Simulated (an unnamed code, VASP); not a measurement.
Cs in VASP and in the unnamed code

```xyz
1
Lattice="0.0000 3.6364 3.6364 3.6364 0.0000 3.6364 3.6364 3.6364 0.0000" Properties=species:S:1:pos:R:3 pbc="T T T"
Cs    0.0000    0.0000    0.0000
```

Alike in both runs: functional LDA; k mesh 7 × 7 × 7; occupations fermi-dirac, width 0.1 eV; no spin polarisation.

The unnamed code relaxed the structure, and its values are those at the end. VASP's run is a single point on that final structure, the one shown.

|  | VASP | unnamed code |
| --- | --- | --- |
| version | VASP 6.6.1 | unnamed code |
| potentials or method | VASP PAW LDA potentials, release 64 (Cs_sv), cutoff 520 eV | plane waves (420 eV) with PAW, scalar-relativistic |
| valence electrons in the cell | 9 | 9 |

|  | VASP | unnamed code | unnamed code less VASP |
| --- | --- | --- | --- |
| pressure (GPa) | 0.0 | 0.0 | +0.01 |

LDA's correlation is that of Perdew and Zunger in VASP and of Perdew and Wang (1992) in the unnamed code.

Neither program's run includes spin-orbit coupling.
